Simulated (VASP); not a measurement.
Set up this calculation in VASP 6.6.1, as the native input.

| Item | Value |
| --- | --- |
| Task | single point |
| Functional | PBEsol |
| Dispersion | D3(BJ) |
| Potentials or basis | VASP PAW PBE potentials, release 64 (In_d, Sb) |
| Cutoff | 520 eV |
| k mesh | 12 × 12 × 12 |
| Occupations | gaussian, width 0.15 eV |
| Spin | no spin polarisation |
| Dipole correction | no |
| Further INCAR settings | ALGO = Fast; EDIFF = 1e-06; NBANDS = 22 |

The structure of InSb3 lies in POSCAR:

```
InSb3
1.0
    0.0000000000      3.6620664019      3.6620664019
    3.6620664019      0.0000000000      3.6620664019
    3.6620664019      3.6620664019      0.0000000000
In Sb
1 3
Direct
    0.0537674576      0.0537674576     -0.0537674576
    0.2500000000      0.2500000000      0.2500000000
    0.7500000000      0.7500000000      0.7500000000
    0.5000000000      0.5000000000      0.5000000000
```

This cell differs from its parent crystal: atom 1 (In) moved +0.394 Å along Cartesian [0 0 1].

These files were run (other wordings do the same):

INCAR

```
ALGO = Fast
EDIFF = 1E-6
ENCUT = 520
GGA = PS
ISIF = 2
ISMEAR = 0
IVDW = 12
LASPH = T
LCHARG = T
LELF = T
LREAL = F
LVHAR = T
LWAVE = F
NBANDS = 22
NELM = 100
PREC = Accurate
SIGMA = 0.15
```

KPOINTS

```
k-points
0
Gamma
  12 12 12
```

Potentials or basis: VASP PAW PBE potentials, release 64 (In_d, Sb).

Command:

```sh
$ cat potpaw_PBE.64/In_d/POTCAR potpaw_PBE.64/Sb/POTCAR > POTCAR
$ mpirun -np 1 vasp_std > vasp.out
```

It gave:

```
Pressure                   : 2.0 GPa
Largest force              : 1.356 eV/Å
Band gap on the k mesh     : zero (bands 14 and 15 overlap by 3.41 eV)
Dispersion energy per atom : -0.511 eV
```

Caveat: the cell differs from its parent crystal (atom 1 (In) moved +0.394 Å along Cartesian [0 0 1]); the PAW data sets were made with another functional, which shifts forces and pressure a little; spin-orbit coupling is left out, which moves the levels of the heavy elements.

Wall time 6.6 min on 1 thread of Oxide Virtual Turin-like Processor, with other jobs on the host, peak memory 0.45 GiB.
